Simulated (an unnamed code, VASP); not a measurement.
Two plane-wave programs on C

```
CELL_PARAMETERS angstrom
14.00000 0.00000 0.00000
0.00000 14.40000 0.00000
0.00000 0.00000 14.80000
ATOMIC_POSITIONS crystal
C 0.50000 0.50000 0.50000
```

Alike in both runs: task single point; functional HSE06; k mesh 1 × 1 × 1; occupations fermi-dirac, width 0.01 eV; collinear spin.

|  | VASP | unnamed code |
| --- | --- | --- |
| version | VASP 6.6.1 | unnamed code |
| potentials or method | VASP PAW PBE potentials, release 64 (C) | plane waves (420 eV) with PAW, scalar-relativistic |
| plane-wave cutoff (eV) | 520 | 420 |
| valence electrons in the cell | 4 | 4 |

```tsv
	VASP	unnamed code	unnamed code less VASP
gap on the k mesh at the Fermi level (eV)	2.81	2.80	-0.016
net moment per atom (μB)	2.00	2.00	0.000
size of the moment on the site where the two differ most (μB)	0.99	2.00	+1.012
```

Site moments also hang on the region over which each program counts them. The unnamed code's warnings: stability check not made.

How long it took:

- unnamed code: 9 s of wall time on 4 threads of an Arm Neoverse V2, started by `dft run input.yaml --threads 4 --pin off --max-ram 10240MiB --backend cpu --events-out ev --progress --plain --runs-dir out`.

Each time is that of a single run on a shared host, so it is rough. A run may also have computed things that aren't shown. The unnamed code was a development build. These times show the scale of the cost.
